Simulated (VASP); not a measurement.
PtICl:

```xyz
3
Lattice="4.7921 0.0000 0.0000 -2.3961 4.1501 0.0000 0.0000 0.0000 4.7824" Properties=species:S:1:pos:R:3 pbc="T T T"
Pt    0.0000    2.7667    2.3912
I     2.3961    1.3834    0.0000
Cl    0.0000    0.0000    2.3912
```

The cell was generated, and may not be a known phase.

| Property | Result |
| --- | --- |
| Program | VASP 6.6.1 |
| Task | relaxation of cell and atoms |
| Functional | PBE |
| Potentials or basis | VASP PAW PBE potentials, release 64 (Pt, I, Cl) |
| Cutoff | 500 eV |
| k mesh | 4 × 4 × 3 |
| Occupations | gaussian, width 0.15 eV |
| Spin | no spin polarisation |

At the start: pressure -7.3 GPa; volume 31.70 Å³/atom.

**Question.** Where does the relaxation end?

**Answer.** Over 10 steps the energy falls by 268.6 meV/atom and the volume is 25.59 Å³/atom (-19.3 %); space group P-6m2 (No. 187, to 0.1 Å) before and after.

Step by step:
| step | energy change (eV) | largest force (eV/Å) | pressure (GPa) | volume (Å³) |
| --- | --- | --- | --- | --- |
| 1 | 0.0000 | 0.0000 | -7.29 | 95.11 |
| 2 | -0.7262 | 0.0000 | -1.99 | 76.53 |
| 3 | -0.7542 | 0.0000 | 0.24 | 73.43 |
| 4 | -0.7543 | 0.0000 | 0.57 | 73.03 |
| 5 | -0.7688 | 0.0000 | 0.53 | 73.46 |
| 6 | -0.7976 | 0.0000 | 0.59 | 74.67 |
| 7 | -0.7805 | 0.0000 | 1.60 | 76.64 |
| 8 | -0.8028 | 0.0000 | 0.83 | 75.52 |
| 9 | -0.7969 | 0.0000 | -1.28 | 79.03 |
| 10 | -0.8058 | 0.0000 | 0.00 | 76.77 |

Final structure:
```yaml
crystal:
  lattice:
    - [4.18537, 0.00000, 0.00000]
    - [-2.09269, 3.62464, 0.00000]
    - [0.00000, 0.00000, 5.06064]
  atoms:
    - { symbol: Pt, position: [0.33333, 0.66667, 0.50000] }
    - { symbol: I, position: [0.66667, 0.33333, 0.00000] }
    - { symbol: Cl, position: [0.00000, 0.00000, 0.50000] }
```

Caveat: the k points lie up to 0.43 Å⁻¹ apart in the final cell, too coarse for converged energies and pressures of a metal; the volume moved by over 15 % at a fixed basis, so the end points are rough.

Run time: the PBE cell relaxation behind this (3 atoms in its input) took 2.4 min of wall time on one MPI rank of Intel Xeon 8481C. Launch command: `mpirun -np 1 vasp_std > vasp.out`. The host was shared, so the time is rough.
